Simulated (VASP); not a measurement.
A run of VASP 6.6.1 is set up as follows.

File INCAR:

```
ALGO     = Normal         # electronic algorithm
EDIFF    = 1E-6           # SCF threshold, eV
ENCUT    = 520            # plane-wave cutoff, eV
GGA      = PE             # functional
GGA_COMPAT= False        
ISIF     = 2              # what is computed and relaxed
ISMEAR   = -1             # smearing method
LASPH    = True           # aspherical terms in the spheres
LCHARG   = False          # write CHGCAR
LREAL    = Auto         
LWAVE    = False          # write WAVECAR
NBANDS   = 75             # bands
NELM     = 120            # most SCF steps
PREC     = Accurate       # precision mode
SIGMA    = 0.05           # smearing width, eV
```

File KPOINTS:

```
k-points
0
Gamma
  1 1 1
```

POSCAR

```
ZnH20Cl2O10
1.0
    6.9062330000      0.0000000000      0.0000000000
    0.0000000000      6.9062330000      0.0000000000
    0.0000000000      0.0000000000      6.9062330000
O H Zn Cl
10 20 1 2
Direct
    0.9394122672      0.0021719510      0.9154194479
    0.6545536474      0.3874471076      0.7915747992
   -0.0209665674      0.1647931658      0.4115702439
    0.7020324973      0.7397375675      0.4630165243
    0.3706362065      0.5416701116      0.5322004051
    0.1839063350      0.8330156252      0.1692094663
    0.7077230091      0.2399861111      0.2050176992
    0.0581214100      0.8109486025      0.6163707480
    0.0544435729      0.3628751014      0.7465574938
    1.0199337323      0.4903251889      0.0760182867
    0.8511441766     -0.1036310243      0.9664747772
    0.9737870124     -0.0799422782      0.7869123443
    0.5522692327      0.4604536221      0.7031039932
    0.6134458539      0.2492531022      0.7638607038
    0.1186754052      0.1542374837      0.4002905781
   -0.0631892958      0.2691626535      0.4812753928
    0.6326024622      0.7422715104      0.5771887511
    0.6769826619      0.8431079577      0.3681891416
    0.3136442110      0.4627848496      0.4271358930
    0.2750848400      0.6361065432      0.5936521400
    0.1164600152      0.9175479599      0.0710227993
    0.3119645688      0.8206065448      0.1148093324
    0.8392853239      0.1902194728      0.2733038402
    0.5860358317      0.1747696610      0.2348892660
    0.1544836382      0.8734573537      0.5540647123
   -0.0413539479      0.7606317366      0.5280012997
    0.1913488873      0.3755158565      0.6930695793
    0.0381973791      0.2459227773      0.8301196904
    1.0589419731      0.4945677332     -0.0576725402
    1.0946778077      0.6083779681      0.1028780813
    0.7391439009      0.4776844338      0.0678807101
    0.5732358002      0.7514516235      1.0332115931
    0.3731122306      0.0794934083      0.5149985528
```

Potentials or basis: VASP PAW PBE potentials, release 64 (O, H, Zn, Cl).

Launch:

```bash
$ cat potpaw_PBE.64/O/POTCAR potpaw_PBE.64/H/POTCAR potpaw_PBE.64/Zn/POTCAR potpaw_PBE.64/Cl/POTCAR > POTCAR
$ mpirun -np 1 vasp_gam > vasp.out
```

(1) Estimate the pressure.

(2) Estimate the largest force.

(3) Estimate the band gap on the k mesh.

Results:

(1) 3.6 GPa.

(2) 5.393 eV/Å.

(3) 3.71 eV.

Caveat: the k points lie up to 0.91 Å⁻¹ apart.

Timing: the PBE single point behind this (33 atoms in its input) took 72 s of wall time on one MPI rank of Intel Xeon (Emerald Rapids). The host was shared with other jobs, which can slow a run.
